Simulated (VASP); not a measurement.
# Zn (P6_3/mmc) in VASP: further runs

Zn is run at these levels: LDA; tasks: elastic constants.

Program: VASP 6.6.1. These are calculated values, not measurements. Logs are shortened: lines on timing, memory, paths and dates and some standing lists are left out, and cuts for length are marked.

**1. The cell of the first run**

It takes space group P6_3/mmc (No. 194, hexagonal). The conventional cell has a = 2.597 Å, b = 2.597 Å, c = 4.597 Å, α = 90.00°, β = 90.00°, γ = 120.00°. Within 3.4 Å of Zn (site symmetry -6m2) lie 12 Zn at 2.60 to 2.74 Å.

**2. Elastic constants, LDA**

The input, INCAR:

```
ALGO = Normal
EDIFF = 1E-8
ENCUT = 600
GGA = CA
IBRION = 6
ISIF = 3
ISMEAR = -1
KPAR = 4
LASPH = True
LCHARG = False
LREAL = False
LWAVE = False
NBANDS = 19
NELM = 100
NFREE = 2
NSW = 1
POTIM = 0.015
PREC = Accurate
SIGMA = 0.05
```

The input, KPOINTS:

```
k-points
0
Gamma
  20 20 10
```

The input, POSCAR:

```
Zn
1.0
    2.5968162100      0.0000000000      0.0000000000
   -1.2984081050      2.2489088068      0.0000000000
    0.0000000000      0.0000000000      4.5974838388
Zn
2
Direct
    0.3333333333      0.6666666667      0.2500000000
    0.6666666667      0.3333333333      0.7500000000
```

Potentials or basis: VASP PAW LDA potentials, release 64 (Zn).

Started as:

```
$ cat potpaw_LDA.64/Zn/POTCAR > POTCAR
$ mpirun -np 4 vasp_std > vasp.out
```

OUTCAR:

```text
EDIFF = 1E-8
   ENCUT = 600
   GGA = CA
   IBRION = 6
   ISIF = 3
   ISMEAR = -1
   LASPH = True
   LREAL = False
   NELM = 100
   NFREE = 2
   NSW = 1
   POTIM = 0.015
   PREC = Accurate

 ion  position               nearest neighbor table
   1  0.333  0.667  0.250-   2 2.74   2 2.74   2 2.74   2 2.74   2 2.74   2 2.74
   2  0.667  0.333  0.750-   1 2.74   1 2.74   1 2.74   1 2.74   1 2.74   1 2.74

  LATTYP: Found a hexagonal cell.
 ALAT       =     2.5968162100
 C/A-ratio  =     1.7704309689

  Lattice vectors:

 A1 = (   2.5968162100,   0.0000000000,   0.0000000000)
 A2 = (  -1.2984081050,   2.2489088068,   0.0000000000)
 A3 = (   0.0000000000,   0.0000000000,   4.5974838388)

Analysis of symmetry for initial positions (statically):
=====================================================================
 Subroutine PRICEL returns:
 Original cell was already a primitive cell.

 Routine SETGRP: Setting up the symmetry group for a
 hexagonal supercell.

 Subroutine GETGRP returns: Found 24 space group operations
 (whereof 12 operations were pure point group operations)
 out of a pool of 24 trial point group operations.

The static configuration has the point symmetry D_3d.
 The point group associated with its full space group is D_6h.

Analysis of symmetry for dynamics (positions and initial velocities):
=====================================================================
 Subroutine PRICEL returns:
 Original cell was already a primitive cell.

 Routine SETGRP: Setting up the symmetry group for a
 hexagonal supercell.

 Subroutine GETGRP returns: Found 24 space group operations
 (whereof 12 operations were pure point group operations)
 out of a pool of 24 trial point group operations.

The dynamic configuration has the point symmetry D_3d.
[... 873 lines left out ...]
     18      19.6580      0.00000
     19      20.3825      0.00000

 [... further k-points ...]

------------------------ aborting loop because EDIFF is reached ----------------------------------------

  FORCE on cell =-STRESS in cart. coord.  units (eV):
  Direction    XX          YY          ZZ          XY          YZ          ZX
  --------------------------------------------------------------------------------------
  -------------------------------------------------------------------------------------
  Total        0.1187801      0.1187801      0.0759852      0.0000000      0.0000000      0.0000000
  in kB        7.0879575      7.0879575      4.5342601      0.0000000      0.0000000      0.0000000
  external PRESSURE =       6.2367250 kB  Pullay stress =       0.0000000 kB
[... 17 lines left out ...]
  FREE ENERGIE OF THE ION-ELECTRON SYSTEM (eV)
  ---------------------------------------------------
  free  energy   TOTEN  =        -3.7523055405 eV

  energy  without entropy=       -3.7494541279  energy(sigma->0) =       -3.75087983

 INTERNAL STRAIN TENSORS FROM STRAINED CELLS
 ============================================

 INTERNAL STRAIN TENSOR FOR ION    1 for displacements in x,y,z  (eV/Angst):
          X           Y           Z          XY          YZ          ZX
  --------------------------------------------------------------------------------
  x    -0.00000    -0.00000    -0.00000     0.17997     0.00000    -0.00000
  y     0.17239    -0.22986    -0.00000     0.00009    -0.00008    -0.00012
  z    -0.00000     0.00000     0.00000     0.00000     0.00385    -0.00000

 INTERNAL STRAIN TENSORS FROM DISPLACED ATOMS
 ============================================

 INTERNAL STRAIN TENSOR FOR ION    1 for displacements in x,y,z  (eV/Angst):
          X           Y           Z          XY          YZ          ZX
  --------------------------------------------------------------------------------
  x     0.00000     0.00000     0.00000     0.14672     0.00000     0.00000
  y     0.14672    -0.14672    -0.00000     0.00000     0.00000     0.00000
  z     0.00000     0.00000     0.00000     0.00000     0.00000     0.00000

 INTERNAL STRAIN TENSOR FOR ION    2 for displacements in x,y,z  (eV/Angst):
          X           Y           Z          XY          YZ          ZX
  --------------------------------------------------------------------------------
  x     0.00000     0.00000     0.00000    -0.14672     0.00000     0.00000
  y    -0.14672     0.14672     0.00000     0.00000     0.00000     0.00000
  z    -0.00000    -0.00000    -0.00000     0.00000     0.00000     0.00000

 Eigenvectors and eigenvalues of the dynamical matrix
 ----------------------------------------------------

   1 f  =    5.378389 THz    33.793416 2PiTHz  179.403750 cm-1    22.243220 meV
             X         Y         Z           dx          dy          dz
     -0.000000  1.499273  1.149371     0.000000    0.000000    0.707107
      1.298408  0.749636  3.448113     0.000000    0.000000   -0.707107
[... 16 lines left out ...]
   5 f  =    0.000000 THz     0.000000 2PiTHz    0.000001 cm-1     0.000000 meV
             X         Y         Z           dx          dy          dz
     -0.000000  1.499273  1.149371    -0.608403   -0.284662   -0.220937
      1.298408  0.749636  3.448113    -0.608403   -0.284662   -0.220937

   6 f/i=    0.000000 THz     0.000000 2PiTHz    0.000002 cm-1     0.000000 meV
             X         Y         Z           dx          dy          dz
     -0.000000  1.499273  1.149371    -0.089998   -0.299770    0.634065
      1.298408  0.749636  3.448113    -0.089998   -0.299770    0.634065

--------------------------------------------------------------------------------------------------------

 ELASTIC MODULI CONTR FROM IONIC RELAXATION (kBar)
 Direction    XX          YY          ZZ          XY          YZ          ZX
 --------------------------------------------------------------------------------
 XX          -1.3869      1.3869      0.0000      0.0000      0.0000      0.0000
 YY           1.3869     -1.3869     -0.0000     -0.0000      0.0000      0.0000
 ZZ           0.0000     -0.0000     -0.0000     -0.0000      0.0000      0.0000
 XY           0.0000     -0.0000     -0.0000     -1.3869      0.0000      0.0000
 YZ           0.0000      0.0000      0.0000      0.0000      0.0000      0.0000
 ZX           0.0000      0.0000      0.0000      0.0000      0.0000      0.0000
 --------------------------------------------------------------------------------

 TOTAL ELASTIC MODULI (kBar)
 Direction    XX          YY          ZZ          XY          YZ          ZX
 --------------------------------------------------------------------------------
 XX        2252.6162    599.7174    712.8109     -0.0000      0.0000      0.0000
 YY         599.7174   2252.6162    712.8109     -0.0000     -0.0000      0.0000
 ZZ         712.8109    712.8109   1182.6039     -0.0000     -0.0000     -0.0000
 XY          -0.0000      0.0000     -0.0000    826.4494      0.0000      0.0000
 YZ           0.0000     -0.0000     -0.0000      0.0000    550.0129      0.0000
 ZX           0.0000      0.0000     -0.0000     -0.0000      0.0000    550.0128
 --------------------------------------------------------------------------------
```

stdout:

```text
POSCAR found type information on POSCAR Zn
 POSCAR found :  1 types and       2 ions
 scaLAPACK will be used
 LDA part: xc-table for (Slater(with rela. corr.)+CA(PZ))
 , standard interpolation
 POSCAR, INCAR and KPOINTS ok, starting setup
 FFT: planning ... GRIDC
 FFT: planning ... GRID_SOFT
 FFT: planning ... GRID
 WAVECAR not read
 entering main loop
 Found     2 degrees of freedom:
 Adding 6 more for cell shape distortion
 Finite differences POTIM= 0.01500 DOF=   8
 bond charge predicted
 Finite differences progress:
 bond charge predicted
 Finite differences progress:
 bond charge predicted
 Finite differences progress:
 bond charge predicted
 Finite differences progress:
 bond charge predicted
 Finite differences progress:
 bond charge predicted
 Finite differences progress:
 bond charge predicted
 Finite differences progress:
 bond charge predicted
 Finite differences progress:
 bond charge predicted
 Finite differences progress:
 bond charge predicted
 Finite differences progress:
 bond charge predicted
 Finite differences progress:
 bond charge predicted
 Finite differences progress:
 bond charge predicted
 Finite differences progress:
 bond charge predicted
 Finite differences progress:
 bond charge predicted
 Finite differences progress:
 bond charge predicted
 Finite differences progress:
```

Wall time 20 min (4 MPI ranks of Oxide Virtual Turin-like, shared host); peak memory 1 GiB.

What came out:

* Voigt bulk modulus: 109 GPa
* Highest phonon frequency at Γ: 179 cm⁻¹

Phonon frequencies in cm⁻¹ (negative: imaginary):
```
              q point      frequencies
(0.000, 0.000, 0.000)  0 0 0 88 88 179
```

Elastic tensor in Voigt notation (GPa, in the Cartesian axes of the cell as first typed):
```
226  61  72   0   0   0
 61 226  72   0   0   0
 72  72 119   0   0   0
  0   0   0  55   0   0
  0   0   0   0  55   0
  0   0   0   0   0  83
```

Clamped-ion elastic tensor (GPa):
```
226  60  72   0   0   0
 60 226  72   0   0   0
 72  72 119   0   0   0
  0   0   0  55   0   0
  0   0   0   0  55   0
  0   0   0   0   0  83
```

On the elastic constants: the cell is under a pressure of 0.66 GPa, the mean of the first three numbers on the first "in kB" line of OUTCAR. That line isn't among those quoted here. By convention, VASP's IBRION = 6 tables give the curvature of the energy in logarithmic strain, while the moduli and stability follow from the slopes of stress against strain. In a stressed cell the two differ by the pressure in the nine constants of the upper-left block (C11, C12, …, C33). So 0.66 GPa was added to those nine, and the others, such as C44, are unchanged. That makes C11 226 GPa in place of 225, and the Voigt bulk modulus 109 GPa in place of 108. The table in the OUTCAR excerpt is as VASP printed it.

**3. Elastic constants, LDA**

This run uses another cell than the first one, of 12.65 Å³/atom.

The input, INCAR:

```
SYSTEM = Zn
PREC = Accurate
ENCUT = 600
EDIFF = 1E-8
ISMEAR = -1
SIGMA = 0.05
LREAL = .False.
LASPH = .True.
NELM = 60
ALGO = Normal
ISIF = 3
LWAVE = .False.
LCHARG = .True.
GGA = CA
IBRION = 6
NFREE = 2
POTIM = 0.015
NSW = 1
KPAR = 4
```

The input, KPOINTS:

```
regular mesh
0
Gamma
  20 20 10
  0 0 0
```

The input, POSCAR:

```
Zn
1.0
    2.5615317467      0.0000000000      0.0000000000
   -1.2807658734      2.2183515653      0.0000000000
    0.0000000000      0.0000000000      4.4507602361
Zn
2
Direct
    0.3333333333      0.6666666667      0.2500000000
    0.6666666667      0.3333333333      0.7500000000
```

Potentials or basis: VASP PAW LDA potentials, release 64 (Zn).

Started as:

```
$ cat potpaw_LDA.64/Zn/POTCAR > POTCAR
$ mpirun -np 4 vasp_std > vasp.out
```

Wall time 20 min (4 MPI ranks of Oxide Virtual Turin-like, shared host); peak memory 0.87 GiB.

Results (log left out):

```
Voigt bulk modulus            : 145 GPa
Highest phonon frequency at Γ : 213 cm⁻¹
```

Phonon frequencies in cm⁻¹ (negative: imaginary):
| q point | frequencies |
| --- | --- |
| (0.000, 0.000, 0.000) | 0 0 0 99 99 213 |

Elastic tensor in Voigt notation (GPa, in the Cartesian axes of the cell as first typed):
```
292  78  93   0   0   0
 78 292  93   0   0   0
 93  93 191   0   0   0
  0   0   0  60   0   0
  0   0   0   0  60   0
  0   0   0   0   0 107
```

Clamped-ion elastic tensor (GPa):
```
292  78  93   0   0   0
 78 292  93   0   0   0
 93  93 191   0   0   0
  0   0   0  60   0   0
  0   0   0   0  60   0
  0   0   0   0   0 107
```

On the elastic constants: here the cell is under a pressure of 7.9 GPa, so 7.9 GPa was added to the nine constants of the upper-left block (C11, C12, …, C33). That makes C11 292 GPa in place of 284, and the Voigt bulk modulus 145 GPa in place of 137.

Caveat: the cell is under stress, which shifts elastic constants.
